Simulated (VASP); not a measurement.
# NaCl (Immm) in VASP: G0W0 quasiparticle levels with PBE

Aim: the G0W0 quasiparticle levels of NaCl with PBE.

Everything below comes from runs of VASP 6.6.1. Logs are shortened: lines on timing, memory, paths and dates and some standing lists are left out, and cuts for length are marked.

## 1. The cell of the first run

It takes space group Immm (No. 71, orthorhombic). The conventional cell has a = 3.954 Å, b = 3.974 Å, c = 5.605 Å, α = 90.00°, β = 90.00°, γ = 90.00°. Within 3.7 Å of Na (site symmetry mmm) lie 6 Cl at 2.80 Å. Cl (site symmetry mmm) has 6 Na at 2.80 Å within 3.7 Å.

## 2. G0W0 quasiparticle levels, PBE

POSCAR reads:

```
NaCl
1.0
   -0.0070067471      2.8026988391      2.8026988391
    2.8026988391     -0.0070067471      2.8026988391
    2.7956920920      2.7956920920      0.0000000000
Na Cl
1 1
Direct
    0.0000000000      0.0000000000      0.0000000000
    0.5000000000      0.5000000000      0.5000000000
```

INCAR.step1 reads:

```
SYSTEM = NaCl
ALGO = Normal
EDIFF = 1E-8
ENCUT = 500
GGA = PE
ISMEAR = 0
LASPH = .True.
LCHARG = .False.
LREAL = .False.
LWAVE = .True.
NELM = 80
PREC = Accurate
SIGMA = 0.01
```

INCAR.step2 reads:

```
SYSTEM = NaCl
ALGO = Exact
EDIFF = 1E-8
ENCUT = 500
GGA = PE
ISMEAR = 0
ISTART = 1
LASPH = .True.
LCHARG = .False.
LOPTICS = .True.
LREAL = .False.
LWAVE = .True.
NBANDS = 191
NELM = 1
PREC = Accurate
SIGMA = 0.01
```

INCAR.step3 reads:

```
SYSTEM = NaCl
ALGO = EVGW0
EDIFF = 1E-8
ENCUT = 500
ENCUTGW = 150.0
GGA = PE
ISMEAR = 0
ISTART = 1
LASPH = .True.
LCHARG = .False.
LREAL = .False.
LWAVE = .False.
NBANDS = 191
NBANDSGW = 16
NELMGW = 1
NOMEGA = 96
OMEGAMAX = 30
PREC = Accurate
PRECFOCK = Fast
SIGMA = 0.01
```

KPOINTS reads:

```
k-points
0
Gamma
  4 4 4
  0 0 0
```

Potentials or basis: VASP PAW PBE potentials, release 64 (Na_sv_GW, Cl_GW).

Command:

```bash
> cat potpaw_PBE.64/Na_sv_GW/POTCAR potpaw_PBE.64/Cl_GW/POTCAR > POTCAR
> cp INCAR.step1 INCAR
> mpirun -np 1 vasp_std > vasp.out
> cp INCAR.step2 INCAR
> mpirun -np 1 vasp_std > vasp.out
> cp INCAR.step3 INCAR
> mpirun -np 1 vasp_std > vasp.out
```

OUTCAR:

```text
SYSTEM = NaCl
   EDIFF = 1E-8
   ENCUT = 500
   ENCUTGW = 150.0
   GGA = PE
   ISMEAR = 0
   ISTART = 1
   LASPH = .True.
   LREAL = .False.
   NELMGW = 1
   PREC = Accurate
   PRECFOCK = Fast

 ion  position               nearest neighbor table
   1  0.000  0.000  0.000-
   2  0.500  0.500  0.500-

  LATTYP: Found a body centered orthorhombic cell.
 ALAT       =     3.9537056727
 B/A-ratio  =     1.0050125313
 C/A-ratio  =     1.4177579573

  Lattice vectors:

 A1 = (   0.0070067471,  -2.8026988391,  -2.8026988391)
 A2 = (  -0.0070067471,   2.8026988391,  -2.8026988391)
 A3 = (   2.8026988391,  -0.0070067471,   2.8026988391)

Analysis of symmetry for initial positions (statically):
=====================================================================
 Subroutine PRICEL returns:
 Original cell was already a primitive cell.

 Routine SETGRP: Setting up the symmetry group for a
 body centered orthorhombic supercell.

 Subroutine GETGRP returns: Found  8 space group operations
 (whereof  8 operations were pure point group operations)
 out of a pool of  8 trial point group operations.

The static configuration has the point symmetry D_2h.

Analysis of symmetry for dynamics (positions and initial velocities):
=====================================================================
 Subroutine PRICEL returns:
 Original cell was already a primitive cell.

 Routine SETGRP: Setting up the symmetry group for a
 body centered orthorhombic supercell.

 Subroutine GETGRP returns: Found  8 space group operations
 (whereof  8 operations were pure point group operations)
 out of a pool of  8 trial point group operations.

The dynamic configuration has the point symmetry D_2h.

 Subroutine INISYM returns: Found  8 space group operations
 (whereof  8 operations are pure point group operations),
 and found     1 'primitive' translations

----------------------------------------------------------------------------------------

                                     Primitive cell

  volume of cell :      44.0308

  direct lattice vectors                    reciprocal lattice vectors
    -0.007006747  2.802698839  2.802698839    -0.177954588  0.177954588  0.178399474
     2.802698839 -0.007006747  2.802698839     0.177954588 -0.177954588  0.178399474
     2.795692092  2.795692092  0.000000000     0.178846591  0.178846591 -0.178399474

  length of vectors
     3.963620903  3.963620903  3.953705673     0.308483457  0.308483457  0.309513455

  position of ions in fractional coordinates (direct lattice)
     0.000000000  0.000000000  0.000000000
     0.500000000  0.500000000  0.500000000

  ion indices of the primitive-cell ions
   primitive index   ion index
                 1           1
                 2           2

----------------------------------------------------------------------------------------

 KPOINTS: k-points

Automatic generation of k-mesh.
 Grid dimensions read from file:
 generate k-points for:    4    4    4

 Generating k-lattice:

  Cartesian coordinates                     Fractional coordinates (reciprocal lattice)
    -0.044488647  0.044488647  0.044599869     0.250000000  0.000000000  0.000000000
     0.044488647 -0.044488647  0.044599869     0.000000000  0.250000000  0.000000000
     0.044711648  0.044711648 -0.044599869     0.000000000  0.000000000  0.250000000

  Length of vectors
     0.077120864  0.077120864  0.077378364

  Shift w.r.t. Gamma in fractional coordinates (k-lattice)
     0.000000000  0.000000000  0.000000000

 Subroutine IBZKPT returns following result:
 ===========================================

 Found     18 irreducible k-points:

 Following reciprocal coordinates:
            Coordinates               Weight
  0.000000  0.000000  0.000000      1.000000
  0.250000  0.000000  0.000000      4.000000
  0.500000  0.000000  0.000000      2.000000
  0.250000  0.250000  0.000000      2.000000
  0.500000  0.250000  0.000000      4.000000
 -0.250000  0.250000  0.000000      2.000000
[... 10 lines left out ...]
  0.250000  0.250000  0.500000      2.000000
 -0.250000  0.250000  0.500000      2.000000
   k-points           NKPTS =     18   k-points in BZ     NKDIM =     64   number of bands    NBANDS=    191
   number of dos      NEDOS =    301   number of ions     NIONS =      2
   total plane-waves  NPLWV =  27000
   dimension x,y,z NGX =    30 NGY =   30 NGZ =   30
   dimension x,y,z NGXF=    60 NGYF=   60 NGZF=   60
   ions per type =               1   1
   NGX,Y,Z   is equivalent  to a cutoff of  12.58, 12.58, 12.61 a.u.
   NGXF,Y,Z  is equivalent  to a cutoff of  25.17, 25.17, 25.23 a.u.
 SYSTEM =  NaCl
   PREC   = accura    normal or accurate (medium, high low for compatibility)
   ISTART =      1    job   : 0-new  1-cont  2-samecut
   ICHARG =      0    charge: 1-file 2-atom 10-const
   ISPIN  =      1    spin polarized calculation?
   LNONCOLLINEAR =      F non collinear calculations
   LSORBIT =      F    spin-orbit coupling
   LASPH  =      T    aspherical Exc in radial PAW
   ENCUT  =  500.0 eV  36.75 Ry    6.06 a.u.   7.23  7.23  7.21*2*pi/ulx,y,z
   NELM   =     60;   NELMIN=  2; NELMDL=  0     # of ELM steps
   EDIFF  = 0.1E-07   stopping-criterion for ELM
   LREAL  =      F    real-space projection
   EDIFFG = 0.1E-06   stopping-criterion for IOM
   NSW    =      0    number of steps for IOM
   IBRION =     -1    ionic relax: 0-MD 1-quasi-New 2-CG
   NFREE  =      0    steps in history (QN), initial steepest desc. (CG)
   ISIF   =      0    stress and relaxation
   ISYM   =      3    0-nonsym 1-usesym 2-fastsym
   POTIM  = 0.5000    time-step for ionic-motion
   TEBEG  =    0.0;   TEEND  =   0.0 temperature during run
   PSTRESS=    0.0 pullay stress
   NELECT =      16.0000    total number of electrons
   NUPDOWN=      -1.0000    fix difference up-down
   EMIN   =  10.00;   EMAX   =-10.00  energy-range for DOS
   EFERMI =   0.00;   METHOD = LEGACY
   ISMEAR =     0;   SIGMA  =   0.01  broadening in eV -4-tet -1-fermi 0-gaus
   EFERMI_NEDOS =   21; number of points for ismear=-14 and -15
   IALGO  =     38    algorithm
   IMIX   =      4    mixing-type and parameters
     AMIX     =   0.40;   BMIX     =  1.00
     AMIX_MAG =   1.60;   BMIX_MAG =  1.00
  volume/ion in A,a.u.               =      22.02       148.57
  Fermi-wavevector in a.u.,A,eV,Ry     =   1.168233  2.207639 18.568786  1.364767
  Thomas-Fermi vector in A             =   2.304722
   LORBIT       =      0    0 simple, 1 ext, 2 COOP (PROOUT), +10 PAW based schemes
   GGA     = PE    functional components
   LHFCALC =     T    Hartree Fock is set to
   PRECFOCK=fast      Normal, Fast or Accurate (Low or Medium for compatibility)
   ENCUT4O =  -1.0   cutoff for four orbital integrals eV
   NKREDX  =     1    reduce k-point grid by
   NKREDY  =     1    reduce k-point grid by
   NKREDZ  =     1    reduce k-point grid by
   AEXX    =    1.0000 exact exchange contribution
   HFSCREEN=    0.0000 screening length (either q_TF or 0.3 A-1)
   HFSCREENC=   0.0000 screening length for correlation (either q_TF or 0.3 A-1)
   ENCUTFOCK=  -1.0 apply spherical cutoff to Coloumb kernel
   IVDW    =     0    specifies the selected vdW correction
   LEPSILON=     F    determine dielectric tensor
   LRPA    =     F    only Hartree local field effects (RPA)
   LRPAFORCE           =     F    calculate RPA forces
   ENCUTGW             = 150.0    cutoff for response function in eV
   ENCUTGWSOFT         = 120.0    soft cutoff for Coulomb kernel in GW response function in eV
   ENCUTLF             =  -1.0    cutoff for local field effects
   NELMGW              =     1    number of iterations in solving QP/BSE equation
   NELMHF              =     1    number of iterations in the inner HF iteration
   NKREDLFX            =     1    NKREDLFY  =   1   NKREDLFZ  =   1
 non-spin polarized calculation
 Gauss-broadening in eV      SIGMA  =   0.01
  energy-cutoff  :      500.00
  volume of cell :       44.03
 maximum number of plane-waves:      1131
 NGX is ok and might be reduce to    30
   NGX = 15   NGY = 15   NGZ = 15
 maximum number of plane-waves:       197

 QP shifts <psi_nk| G(iteration)W_0 |psi_nk>: iteration 1
 for sc-GW calculations column KS-energies equals QP-energies in previous step
 and V_xc(KS)=  KS-energies - (<T + V_ion + V_H > + <T+V_H+V_ion>^1  + <V_x>^1)

 k-point   1 :       0.0000    0.0000    0.0000
  band No.  KS-energies  QP-energies   sigma(KS)   V_xc(KS)     V^pw_x(r,r')   Z            occupation Imag(sigma)

      1     -49.6776     -58.7086     -41.0168     -29.2758     -49.1358       0.7692       2.0000       0.2862
      2     -21.6139     -27.3684     -35.4223     -28.3193     -41.3607       0.8101       2.0000       0.0748
      3     -21.6139     -27.3684     -35.4223     -28.3193     -41.3607       0.8101       2.0000       0.0748
      4     -21.6139     -27.3684     -35.4223     -28.3193     -41.3607       0.8101       2.0000       0.0748
      5     -13.5287     -14.8527     -16.8785     -14.9605     -24.2385       0.6903       2.0000       1.3488
      6      -0.8380      -2.8325     -17.0498     -14.5439     -18.9152       0.7959       2.0000       0.0548
[... 8 lines left out ...]
     15      14.1468      14.4318      -4.9148      -5.2749      -0.9563       0.7917       0.0000      -0.2033
     16      16.4577      17.5232      -7.4039      -8.7280      -3.1190       0.8047       0.0000      -0.2984

 k-point   2 :       0.2500    0.0000    0.0000
  band No.  KS-energies  QP-energies   sigma(KS)   V_xc(KS)     V^pw_x(r,r')   Z            occupation Imag(sigma)

      1     -49.6770     -58.7148     -41.0175     -29.2769     -49.1366       0.7698       2.0000       0.2863
      2     -21.6293     -27.3442     -35.3519     -28.2566     -41.2961       0.8054       2.0000       0.0867
      3     -21.6150     -27.3638     -35.4180     -28.3161     -41.3558       0.8095       2.0000       0.0748
      4     -21.6150     -27.3638     -35.4180     -28.3161     -41.3558       0.8095       2.0000       0.0748
      5     -13.3584     -14.6750     -17.1022     -15.1991     -24.4203       0.6918       2.0000       1.2904
      6      -1.9578      -4.0773     -15.7706     -13.0825     -17.7225       0.7884       2.0000       0.0656
[... 8 lines left out ...]
     15      14.9727      15.8667      -6.5863      -7.7045      -2.4370       0.7996       0.0000      -0.2238
     16      18.0824      18.9421      -6.7247      -7.7647      -2.2518       0.8266       0.0000      -0.4972

 k-point   3 :       0.5000    0.0000    0.0000
  band No.  KS-energies  QP-energies   sigma(KS)   V_xc(KS)     V^pw_x(r,r')   Z            occupation Imag(sigma)

      1     -49.6766     -58.7410     -41.0178     -29.2780     -49.1371       0.7721       2.0000       0.2863
      2     -21.6451     -27.3372     -35.2799     -28.1960     -41.2292       0.8035       2.0000       0.0981
      3     -21.6160     -27.3609     -35.4132     -28.3129     -41.3507       0.8091       2.0000       0.0749
      4     -21.6160     -27.3609     -35.4132     -28.3129     -41.3507       0.8091       2.0000       0.0749
      5     -13.1776     -14.4798     -17.3461     -15.4633     -24.6229       0.6916       2.0000       1.2286
      6      -2.8072      -5.0609     -15.1639     -12.2945     -17.2826       0.7855       2.0000       0.0815
[... 8 lines left out ...]
     15      15.0669      16.8311      -9.2830     -11.4958      -4.9781       0.7972       0.0000      -0.1652
     16      16.5245      17.2363      -6.3540      -7.2395      -1.9926       0.8038       0.0000      -0.3336

 k-point   4 :       0.2500    0.2500    0.0000
  band No.  KS-energies  QP-energies   sigma(KS)   V_xc(KS)     V^pw_x(r,r')   Z            occupation Imag(sigma)

      1     -49.6769     -58.7291     -41.0175     -29.2773     -49.1367       0.7710       2.0000       0.2862
      2     -21.6269     -27.3451     -35.3640     -28.2683     -41.3053       0.8059       2.0000       0.0828
      3     -21.6180     -27.3593     -35.4088     -28.3052     -41.3457       0.8082       2.0000       0.0753
      4     -21.6180     -27.3593     -35.4088     -28.3052     -41.3457       0.8082       2.0000       0.0753
      5     -13.3165     -14.6268     -17.1229     -15.2317     -24.4334       0.6928       2.0000       1.2783
      6      -1.9218      -4.0450     -15.7925     -13.1038     -17.7442       0.7897       2.0000       0.0652
[... 8 lines left out ...]
     15      17.9025      19.1979      -8.0416      -9.6497      -3.5159       0.8055       0.0000      -0.3843
     16      17.9527      19.2546      -8.0456      -9.6611      -3.5191       0.8059       0.0000      -0.3885
[... 224 lines left out ...]
      1     -49.6763     -58.7845     -41.0172     -29.2787     -49.1368       0.7759       2.0000       0.2861
      2     -21.6355     -27.3481     -35.3469     -28.2459     -41.2781       0.8045       2.0000       0.0773
      3     -21.6222     -27.3535     -35.3936     -28.2909     -41.3290       0.8069       2.0000       0.0754
      4     -21.6222     -27.3535     -35.3936     -28.2909     -41.3290       0.8069       2.0000       0.0754
      5     -13.1271     -14.4086     -17.2702     -15.4236     -24.5432       0.6940       2.0000       1.2176
      6      -2.5356      -4.7811     -15.5600     -12.6969     -17.6902       0.7843       2.0000       0.0767
[... 8 lines left out ...]
     15      15.8319      17.6170      -9.4736     -11.7315      -4.9876       0.7906       0.0000      -0.2045
     16      15.8354      17.6242      -9.4883     -11.7514      -5.0004       0.7904       0.0000      -0.2041

 k-point  17 :       0.2500    0.2500    0.5000
  band No.  KS-energies  QP-energies   sigma(KS)   V_xc(KS)     V^pw_x(r,r')   Z            occupation Imag(sigma)

      1     -49.6766     -58.7378     -41.0173     -29.2780     -49.1367       0.7719       2.0000       0.2862
      2     -21.6363     -27.3392     -35.3191     -28.2340     -41.2635       0.8049       2.0000       0.0901
      3     -21.6233     -27.3466     -35.3900     -28.2871     -41.3252       0.8058       2.0000       0.0760
      4     -21.6157     -27.3628     -35.4147     -28.3124     -41.3527       0.8092       2.0000       0.0748
      5     -13.1934     -14.4943     -17.2853     -15.4080     -24.5675       0.6929       2.0000       1.2390
      6      -2.3221      -4.5088     -15.5129     -12.7392     -17.5427       0.7884       2.0000       0.0720
[... 8 lines left out ...]
     15      15.5886      17.3011      -9.3490     -11.5176      -4.8866       0.7897       0.0000      -0.2014
     16      17.6715      18.6653      -7.0525      -8.2702      -2.7042       0.8162       0.0000      -0.3923

 k-point  18 :      -0.2500    0.2500    0.5000
  band No.  KS-energies  QP-energies   sigma(KS)   V_xc(KS)     V^pw_x(r,r')   Z            occupation Imag(sigma)

      1     -49.6763     -58.7802     -41.0177     -29.2786     -49.1373       0.7755       2.0000       0.2862
      2     -21.6289     -27.3465     -35.3705     -28.2685     -41.3039       0.8051       2.0000       0.0765
      3     -21.6289     -27.3465     -35.3705     -28.2685     -41.3039       0.8051       2.0000       0.0765
      4     -21.6248     -27.3390     -35.3726     -28.2780     -41.3137       0.8054       2.0000       0.0819
      5     -13.1089     -14.4023     -17.3292     -15.4773     -24.5964       0.6984       2.0000       1.2154
      6      -2.0543      -4.2326     -15.9077     -13.1428     -17.9503       0.7878       2.0000       0.0684
[... 8 lines left out ...]
     15      15.3732      16.8575      -8.3860     -10.2391      -4.0403       0.8010       0.0000      -0.2148
     16      15.8912      17.7008      -9.5686     -11.8566      -5.0582       0.7909       0.0000      -0.2077
```

Wall time 7.7 min (1 thread of Intel Xeon 8259CL, shared host); peak memory 0.63 GiB.

What came out:

```
Quasiparticle gap                                   : 8.03 eV
Least direct quasiparticle gap                      : 8.03 eV
Band gap of the starting levels on the mesh         : 5.18 eV
Least direct gap of the starting levels on the mesh : 5.18 eV
```

Caveat: the k points lie up to 0.49 Å⁻¹ apart; bands, screening cutoff and mesh are small and nothing is extrapolated, so the quasiparticle values aren't converged.
